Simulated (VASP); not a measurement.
# SrCl2 (Fmmm) in VASP: a series of runs

Runs on SrCl2. Level: PBE. Tasks: single point.

Everything below comes from runs of VASP 6.6.1. Logs are shortened: lines on timing, memory, paths and dates and some standing lists are left out, and cuts for length are marked.

## 1. The cell of the first run

It takes space group Fmmm (No. 69, orthorhombic). The conventional cell has a = 6.687 Å, b = 7.109 Å, c = 7.320 Å, α = 90.00°, β = 90.00°, γ = 90.00°. Sr (site symmetry mmm) has 8 Cl at 3.05 Å within 4.0 Å. Cl (site symmetry 222) has 4 Sr at 3.05 Å and 6 Cl at 3.34 to 3.66 Å within 4.0 Å.

## 2. Single point, PBE

Contents of INCAR:

```
SYSTEM = SrCl2
PREC = Accurate ; ENCUT = 520
EDIFF = 1E-6 ; ISMEAR = 0
SIGMA = 0.05 ; LREAL = .False.
LASPH = .True. ; NELM = 80
ALGO = Normal ; ISIF = 2
LWAVE = .False. ; LCHARG = .True.
GGA = PE ; LELF = .True.
LVHAR = .True. ; NBANDS = 19
```

Contents of KPOINTS:

```
regular mesh
0
Gamma
  6 6 6
  0 0 0
```

Contents of POSCAR:

```
SrCl2
1.0
    0.0000000000      3.5544185623      3.6599953513
    3.3432649843      0.0000000000      3.6599953513
    3.3432649843      3.5544185623      0.0000000000
Sr Cl
1 2
Direct
    0.0000000000      0.0000000000      0.0000000000
    0.2500000000      0.2500000000      0.2500000000
    0.7500000000      0.7500000000      0.7500000000
```

Potentials or basis: VASP PAW PBE potentials, release 64 (Sr_sv, Cl).

Started as:

```bash
cat potpaw_PBE.64/Sr_sv/POTCAR potpaw_PBE.64/Cl/POTCAR > POTCAR
mpirun -np 1 vasp_std > vasp.out
```

OUTCAR:

```text
SYSTEM = SrCl2
   PREC = Accurate
   ENCUT = 520
   EDIFF = 1E-6
   ISMEAR = 0
   LREAL = .False.
   LASPH = .True.
   NELM = 80
   ISIF = 2
   GGA = PE

 ion  position               nearest neighbor table
   1  0.000  0.000  0.000-   3 3.05   3 3.05   3 3.05   2 3.05   3 3.05   2 3.05   2 3.05   2 3.05

   2  0.250  0.250  0.250-   1 3.05   1 3.05   1 3.05   1 3.05
   3  0.750  0.750  0.750-   1 3.05   1 3.05   1 3.05   1 3.05

  LATTYP: Found a face centered orthorhombic cell.
 ALAT       =     6.6865299686
 B/A-ratio  =     1.0631578948
 C/A-ratio  =     1.0947368421

  Lattice vectors:

 A1 = (   0.0000000000,   3.5544185623,   3.6599953513)
 A2 = (   3.3432649843,   0.0000000000,   3.6599953513)
 A3 = (   3.3432649843,   3.5544185623,   0.0000000000)

Analysis of symmetry for initial positions (statically):
=====================================================================
 Subroutine PRICEL returns:
 Original cell was already a primitive cell.

 Routine SETGRP: Setting up the symmetry group for a
 face centered orthorhombic supercell.

 Subroutine GETGRP returns: Found  8 space group operations
 (whereof  8 operations were pure point group operations)
 out of a pool of  8 trial point group operations.

The static configuration has the point symmetry D_2h.

Analysis of symmetry for dynamics (positions and initial velocities):
=====================================================================
 Subroutine PRICEL returns:
 Original cell was already a primitive cell.

 Routine SETGRP: Setting up the symmetry group for a
 face centered orthorhombic supercell.

 Subroutine GETGRP returns: Found  8 space group operations
 (whereof  8 operations were pure point group operations)
 out of a pool of  8 trial point group operations.

The dynamic configuration has the point symmetry D_2h.

 Subroutine INISYM returns: Found  8 space group operations
 (whereof  8 operations are pure point group operations),
 and found     1 'primitive' translations

----------------------------------------------------------------------------------------

                                     Primitive cell

  volume of cell :      86.9861

  direct lattice vectors                    reciprocal lattice vectors
     0.000000000  3.554418562  3.659995351    -0.149554403  0.140669983  0.136612195
     3.343264984  0.000000000  3.659995351     0.149554403 -0.140669983  0.136612195
     3.343264984  3.554418562  0.000000000     0.149554403  0.140669983 -0.136612195

  length of vectors
     5.101907221  4.957114758  4.879683604     0.246611954  0.246611954  0.246611954

  position of ions in fractional coordinates (direct lattice)
     0.000000000  0.000000000  0.000000000
     0.250000000  0.250000000  0.250000000
     0.750000000  0.750000000  0.750000000

  ion indices of the primitive-cell ions
   primitive index   ion index
                 1           1
                 2           2
                 3           3

----------------------------------------------------------------------------------------

 KPOINTS: regular mesh

Automatic generation of k-mesh.
 Grid dimensions read from file:
 generate k-points for:    6    6    6

 Generating k-lattice:

  Cartesian coordinates                     Fractional coordinates (reciprocal lattice)
    -0.024925734  0.023444997  0.022768699     0.166666667  0.000000000  0.000000000
     0.024925734 -0.023444997  0.022768699     0.000000000  0.166666667 -0.000000000
     0.024925734  0.023444997 -0.022768699     0.000000000 -0.000000000  0.166666667

  Length of vectors
     0.041101992  0.041101992  0.041101992

  Shift w.r.t. Gamma in fractional coordinates (k-lattice)
     0.000000000  0.000000000  0.000000000

 Subroutine IBZKPT returns following result:
 ===========================================

 Found     46 irreducible k-points:

 Following reciprocal coordinates:
            Coordinates               Weight
  0.000000  0.000000  0.000000      1.000000
  0.166667  0.000000  0.000000      8.000000
  0.333333  0.000000  0.000000      8.000000
  0.500000  0.000000  0.000000      4.000000
  0.166667  0.166667  0.000000      2.000000
  0.333333  0.166667  0.000000      8.000000
[... 16 lines left out ...]
 -0.166667  0.166667  0.166667      8.000000
  0.500000  0.333333  0.166667      4.000000
 [... further k-points ...]
   k-points           NKPTS =     46   k-points in BZ     NKDIM =     46   number of bands    NBANDS=     19
   number of dos      NEDOS =    301   number of ions     NIONS =      3
   total plane-waves  NPLWV =  57600
   dimension x,y,z NGX =    40 NGY =   40 NGZ =   36
   dimension x,y,z NGXF=    80 NGYF=   80 NGZF=   72
   ions per type =               1   2
   NGX,Y,Z   is equivalent  to a cutoff of  13.03, 13.41, 12.26 a.u.
   NGXF,Y,Z  is equivalent  to a cutoff of  26.07, 26.83, 24.53 a.u.
 SYSTEM =  SrCl2
   PREC   = accura    normal or accurate (medium, high low for compatibility)
   ISTART =      0    job   : 0-new  1-cont  2-samecut
   ICHARG =      2    charge: 1-file 2-atom 10-const
   ISPIN  =      1    spin polarized calculation?
   LNONCOLLINEAR =      F non collinear calculations
   LSORBIT =      F    spin-orbit coupling
   LASPH  =      T    aspherical Exc in radial PAW
   ENCUT  =  520.0 eV  38.22 Ry    6.18 a.u.   9.49  9.22  9.07*2*pi/ulx,y,z
   NELM   =     80;   NELMIN=  2; NELMDL= -5     # of ELM steps
   EDIFF  = 0.1E-05   stopping-criterion for ELM
   LREAL  =      F    real-space projection
   EDIFFG = 0.1E-04   stopping-criterion for IOM
   NSW    =      0    number of steps for IOM
   IBRION =     -1    ionic relax: 0-MD 1-quasi-New 2-CG
   NFREE  =      0    steps in history (QN), initial steepest desc. (CG)
   ISIF   =      2    stress and relaxation
   ISYM   =      2    0-nonsym 1-usesym 2-fastsym
   POTIM  = 0.5000    time-step for ionic-motion
   TEBEG  =    0.0;   TEEND  =   0.0 temperature during run
   PSTRESS=    0.0 pullay stress
   NELECT =      24.0000    total number of electrons
   NUPDOWN=      -1.0000    fix difference up-down
   EMIN   =  10.00;   EMAX   =-10.00  energy-range for DOS
   EFERMI =   0.00;   METHOD = LEGACY
   ISMEAR =     0;   SIGMA  =   0.05  broadening in eV -4-tet -1-fermi 0-gaus
   EFERMI_NEDOS =   21; number of points for ismear=-14 and -15
   IALGO  =     38    algorithm
   IMIX   =      4    mixing-type and parameters
     AMIX     =   0.40;   BMIX     =  1.00
     AMIX_MAG =   1.60;   BMIX_MAG =  1.00
  volume/ion in A,a.u.               =      29.00       195.67
  Fermi-wavevector in a.u.,A,eV,Ry     =   1.065766  2.014006 15.454281  1.135858
  Thomas-Fermi vector in A             =   2.201329
   LORBIT       =      0    0 simple, 1 ext, 2 COOP (PROOUT), +10 PAW based schemes
   GGA     = PE    functional components
   LHFCALC =     F    Hartree Fock is set to
   AEXX    =    0.0000 exact exchange contribution
   IVDW    =     0    specifies the selected vdW correction
   LEPSILON=     F    determine dielectric tensor
   LRPA    =     F    only Hartree local field effects (RPA)
 non-spin polarized calculation
 Gauss-broadening in eV      SIGMA  =   0.05
  energy-cutoff  :      520.00
  volume of cell :       86.99
 maximum number of plane-waves:      2372
 NGX is ok and might be reduce to    40

 number of electron      24.0000002 magnetization

 Free energy of the ion-electron system (eV)
  ---------------------------------------------------
  ext. energy  EPLUGINS =         0.00000000
  ---------------------------------------------------
  free energy    TOTEN  =       -12.73248333 eV

  energy without entropy =      -12.73248333  energy(sigma->0) =      -12.73248333

 E-fermi :   0.6620     XC(G=0):  -8.1785

 val. band max:        0.3560088940   @ k =   0.0000   0.5000   0.5000
 cond. band min:       5.1097824690   @ k =   0.0000   0.0000   0.0000
 fundamental gap:      4.7537735750
 Fermi energy:         0.6620425976

 k-point     1 :       0.0000    0.0000    0.0000
  band No.  band energies     occupation
      1     -32.9877      2.00000
      2     -14.9816      2.00000
      3     -14.9646      2.00000
      4     -14.9549      2.00000
      5     -13.2234      2.00000
      6     -12.3909      2.00000
[... 11 lines left out ...]
     18       9.0597      0.00000
     19       9.1308      0.00000

 k-point     2 :       0.1667    0.0000    0.0000
  band No.  band energies     occupation
      1     -32.9870      2.00000
      2     -15.0389      2.00000
      3     -14.9760      2.00000
      4     -14.9626      2.00000
      5     -13.0917      2.00000
      6     -12.4472      2.00000
[... 11 lines left out ...]
     18       8.6581      0.00000
     19       9.5873      0.00000

 k-point     3 :       0.3333    0.0000    0.0000
  band No.  band energies     occupation
      1     -32.9856      2.00000
      2     -15.1538      2.00000
      3     -14.9814      2.00000
      4     -14.9704      2.00000
      5     -12.8821      2.00000
      6     -12.5226      2.00000
[... 11 lines left out ...]
     18       8.4736      0.00000
     19       8.9642      0.00000

 k-point     4 :       0.5000    0.0000    0.0000
  band No.  band energies     occupation
      1     -32.9850      2.00000
      2     -15.2029      2.00000
      3     -14.9838      2.00000
      4     -14.9742      2.00000
      5     -12.8314      2.00000
      6     -12.5108      2.00000
[... 11 lines left out ...]
     18       8.5209      0.00000
     19       8.6477      0.00000

 k-point     5 :       0.1667    0.1667    0.0000
  band No.  band energies     occupation
      1     -32.9869      2.00000
      2     -15.0482      2.00000
      3     -14.9887      2.00000
      4     -14.9697      2.00000
      5     -13.0537      2.00000
      6     -12.4460      2.00000
[... 11 lines left out ...]
     18       8.6434      0.00000
     19       8.6565      0.00000

 k-point     6 :       0.3333    0.1667    0.0000
  band No.  band energies     occupation
      1     -32.9858      2.00000
      2     -15.1373      2.00000
      3     -14.9999      2.00000
      4     -14.9802      2.00000
      5     -12.8650      2.00000
      6     -12.5132      2.00000
[... 11 lines left out ...]
     18       8.1987      0.00000
     19       9.3079      0.00000

 k-point     7 :       0.5000    0.1667   -0.0000
  band No.  band energies     occupation
      1     -32.9848      2.00000
      2     -15.1820      2.00000
      3     -15.0254      2.00000
      4     -14.9858      2.00000
      5     -12.7644      2.00000
      6     -12.5320      2.00000
[... 11 lines left out ...]
     18       8.5984      0.00000
     19       9.1544      0.00000

 k-point     8 :      -0.3333    0.1667    0.0000
  band No.  band energies     occupation
      1     -32.9850      2.00000
      2     -15.1635      2.00000
      3     -15.0244      2.00000
      4     -14.9826      2.00000
      5     -12.7579      2.00000
      6     -12.5735      2.00000
[... 256 lines left out ...]
 k-point    20 :       0.3333    0.1667    0.1667
  band No.  band energies     occupation
      1     -32.9861      2.00000
      2     -15.0953      2.00000
      3     -15.0104      2.00000
      4     -14.9667      2.00000
      5     -12.9442      2.00000
      6     -12.4875      2.00000
[... 11 lines left out ...]
     18       8.7901      0.00000
     19       9.7649      0.00000

 k-point    21 :       0.5000    0.1667    0.1667
  band No.  band energies     occupation
      1     -32.9850      2.00000
      2     -15.1614      2.00000
      3     -15.0361      2.00000
      4     -14.9746      2.00000
      5     -12.7983      2.00000
      6     -12.5241      2.00000
[... 11 lines left out ...]
     18       8.4922      0.00000
     19       9.3170      0.00000

 k-point    22 :      -0.3333    0.1667    0.1667
  band No.  band energies     occupation
      1     -32.9846      2.00000
      2     -15.1818      2.00000
      3     -15.0241      2.00000
      4     -14.9790      2.00000
      5     -12.7640      2.00000
      6     -12.5527      2.00000
[... 11 lines left out ...]
     18       8.6992      0.00000
     19       8.9360      0.00000

 k-point    23 :      -0.1667    0.1667    0.1667
  band No.  band energies     occupation
      1     -32.9855      2.00000
      2     -15.1385      2.00000
      3     -14.9910      2.00000
      4     -14.9742      2.00000
      5     -12.8216      2.00000
      6     -12.5963      2.00000
[... 11 lines left out ...]
     18       8.5616      0.00000
     19       9.3149      0.00000

 k-point    24 :       0.5000    0.3333    0.1667
  band No.  band energies     occupation
      1     -32.9849      2.00000
      2     -15.1682      2.00000
      3     -15.0508      2.00000
      4     -14.9816      2.00000
      5     -12.7383      2.00000
      6     -12.5411      2.00000
[... 11 lines left out ...]
     18       8.4451      0.00000
     19       9.7052      0.00000

 [... further k-points ...]

------------------------ aborting loop because EDIFF is reached ----------------------------------------

  FORCE on cell =-STRESS in cart. coord.  units (eV):
  Direction    XX          YY          ZZ          XY          YZ          ZX
  --------------------------------------------------------------------------------------
  -------------------------------------------------------------------------------------
  Total        1.5535849     -0.1933129     -0.9601578     -0.0000000      0.0000000      0.0000000
  in kB       28.6151265     -3.5605861    -17.6849286     -0.0000000      0.0000000      0.0000000
  external PRESSURE =       2.4565372 kB  Pullay stress =       0.0000000 kB

 VOLUME and BASIS-vectors are now :
 -----------------------------------------------------------------------------
  energy-cutoff  :      520.00
  volume of cell :       86.99
      direct lattice vectors                 reciprocal lattice vectors
     0.000000000  3.554418562  3.659995351    -0.149554403  0.140669983  0.136612195
     3.343264984  0.000000000  3.659995351     0.149554403 -0.140669983  0.136612195
     3.343264984  3.554418562  0.000000000     0.149554403  0.140669983 -0.136612195

 POSITION                                       TOTAL-FORCE (eV/Angst)
 -----------------------------------------------------------------------------------
      0.00000      0.00000      0.00000        -0.000000     -0.000000      0.000000
      1.67163      1.77721      1.83000        -0.000000      0.000000     -0.000000
      5.01490      5.33163      5.48999         0.000000     -0.000000      0.000000
 -----------------------------------------------------------------------------------
    total drift:                               -0.000000     -0.000000      0.000000

  FREE ENERGIE OF THE ION-ELECTRON SYSTEM (eV)
  ---------------------------------------------------
  free  energy   TOTEN  =       -12.7324833263 eV

  energy  without entropy=      -12.7324833263  energy(sigma->0) =      -12.73248333
```

Run time: 95 s. Hardware: 1 thread of Oxide Virtual Turin-like, shared host; peak memory 0.23 GiB.

What came out:

```
Free energy            : -12.7325 eV
Pressure               : 0.2 GPa
Band gap on the k mesh : 4.75 eV (least direct gap 5.01 eV)
```

Caveat: the cell differs from its parent crystal (strain +e along x and -e along y -0.0300, strain +e along z and -e/2 along x and y +0.0400). A k mesh can miss the band edges.

[end of part 1 of 2]
